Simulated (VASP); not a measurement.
A run of VASP 6.6.1:

INCAR

```
PREC = Accurate
ENCUT = 600
EDIFF = 1E-6
ISMEAR = -1
SIGMA = 0.02
LREAL = F
LASPH = T
NELM = 120
ALGO = Normal
ISIF = 2
LWAVE = F
LCHARG = F
GGA = PS
NBANDS = 16
GGA_COMPAT = F
```

File KPOINTS:

```
Automatic mesh
0
Gamma
  6 6 2
```

The input POSCAR:

```
Be2TeO
1.0
    3.4908807376      0.0000000000      0.0000000000
   -1.7454403688      3.0231914004      0.0000000000
    0.0000000000      0.0000000000      5.5069900077
O Te Be
1 1 2
Direct
    0.6666666667      0.3333333333     -0.0073752455
    0.3333333333      0.6666666667      0.4975362877
    0.6666666667      0.3333333333      0.7066496399
    0.3333333333      0.6666666667      0.0531893179
```

Potentials or basis: VASP PAW PBE potentials, release 64 (O, Te, Be).

The run is started by

```bash
$ cat potpaw_PBE.64/O/POTCAR potpaw_PBE.64/Te/POTCAR potpaw_PBE.64/Be/POTCAR > POTCAR
$ mpirun -np 1 vasp_std > vasp.out
```

Hardware: 1 thread of Intel Xeon 8481C, with other jobs on the host.

**Question.** Estimate the wall time of this run.

**Answer.** Run time: 12 s on 1 thread of Intel Xeon 8481C, on a shared host, peak memory 0.19 GiB. Counts: scf iterations 14, k points 14.
